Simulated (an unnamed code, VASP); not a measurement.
# Te2Mo: VASP beside the unnamed code

The input INCAR:

```
SYSTEM = Te2Mo
ALGO     = Normal         ! electronic algorithm
EDIFF    = 1E-6           ! SCF threshold, eV
EDIFFG   = -0.01          ! ionic threshold
ENCUT    = 600            ! plane-wave cutoff, eV
GGA      = PE             ! functional
IBRION   = 2              ! ionic algorithm
ISIF     = 3              ! what is computed and relaxed
ISMEAR   = -1             ! smearing method
LASPH    = .TRUE.         ! aspherical terms in the spheres
LCHARG   = .FALSE.        ! write CHGCAR
LREAL    = .FALSE.        ! projectors in reciprocal space
LWAVE    = .FALSE.        ! write WAVECAR
NELM     = 80             ! most SCF steps
NSW      = 80             ! ionic steps
PREC     = Accurate       ! precision mode
SIGMA    = 0.02           ! smearing width, eV
```

The input KPOINTS:

```
k-points
0
G
  12 12 2
  0 0 0
```

POSCAR

```
Te2Mo
1.0
    3.5182000000      0.0000000000      0.0000000000
   -1.7591000000      3.0468505800      0.0000000000
    0.0000000000      0.0000000000     13.9736000000
Te Mo
4 2
Direct
    0.3333333300      0.6666666700      0.6210000000
    0.6666666700      0.3333333300      0.1210000000
    0.3333333300      0.6666666700      0.8790000000
    0.6666666700      0.3333333300      0.3790000000
    0.3333333300      0.6666666700      0.2500000000
    0.6666666700      0.3333333300      0.7500000000
```

Input for the unnamed code:

```yaml
crystal:
  lattice:
    - [3.5182, 0.0, 0.0]
    - [-1.7591, 3.04685058, 0.0]
    - [0.0, 0.0, 13.9736]
  atoms:
    - { symbol: Te, position: [0.33333333, 0.66666667, 0.621] }
    - { symbol: Te, position: [0.66666667, 0.33333333, 0.121] }
    - { symbol: Te, position: [0.33333333, 0.66666667, 0.879] }
    - { symbol: Te, position: [0.66666667, 0.33333333, 0.379] }
    - { symbol: Mo, position: [0.33333333, 0.66666667, 0.25] }
    - { symbol: Mo, position: [0.66666667, 0.33333333, 0.75] }
  symmetry: { tolerance: 0.0003 }
hamiltonian:
  xc: pbe
  pseudopotentials: { kind: paw, paw: { folder: soft_1 } }
basis:
  ecutwfc: 420
magnetization:
  spin_polarized: false
scf:
  occupations: { method: fermi_dirac, width: 0.02 }
kpoints:
  mp_grid: { grid: [12, 12, 2], shift: [0, 0, 0] }
output:
  forces: true
  stress: true
  eigenvalues: true
relax:
  max_steps: 60
  cell: {}
```

Alike in both runs: task relaxation of cell and atoms; functional PBE; k mesh 12 × 12 × 2; occupations fermi-dirac, width 0.02 eV; no spin polarisation.

|  | VASP | unnamed code |
| --- | --- | --- |
| version | VASP 6.6.1 | unnamed code |
| potentials or method | VASP PAW PBE potentials, release 64 (Te, Mo_sv) | PAW plane waves |
| plane-wave cutoff (eV) | 600 | 420 |
| valence electrons in the cell | 52 | 92 |

```csv
,VASP,unnamed code,unnamed code less VASP
"gap on the k mesh at the Fermi level, each at its own relaxed structure (eV)",0.98,1.01,+0.025
relaxed volume (Å³/atom),27.49,27.86,+0.361
relaxed length of the cell vector where the two differ most in proportion (Å),15.075,15.253,+0.1780
```

VASP's potentials hold 52 valence electrons a cell and the unnamed code's 92, so a difference there can come from the potentials and not from the codes.

Spin-orbit coupling is off throughout.

Cost of the runs:

- unnamed code: 83 s of wall time on 2 threads of an Arm Neoverse V2, started by `dft run input.yaml --threads 2 --pin off --max-ram 5632MiB --backend cpu --events-out ev --progress --plain --runs-dir out`.

Each time is that of a single run on a shared host, so it is rough. The unnamed code's time covers its whole relaxation, of 8 steps. The unnamed code was a development build.
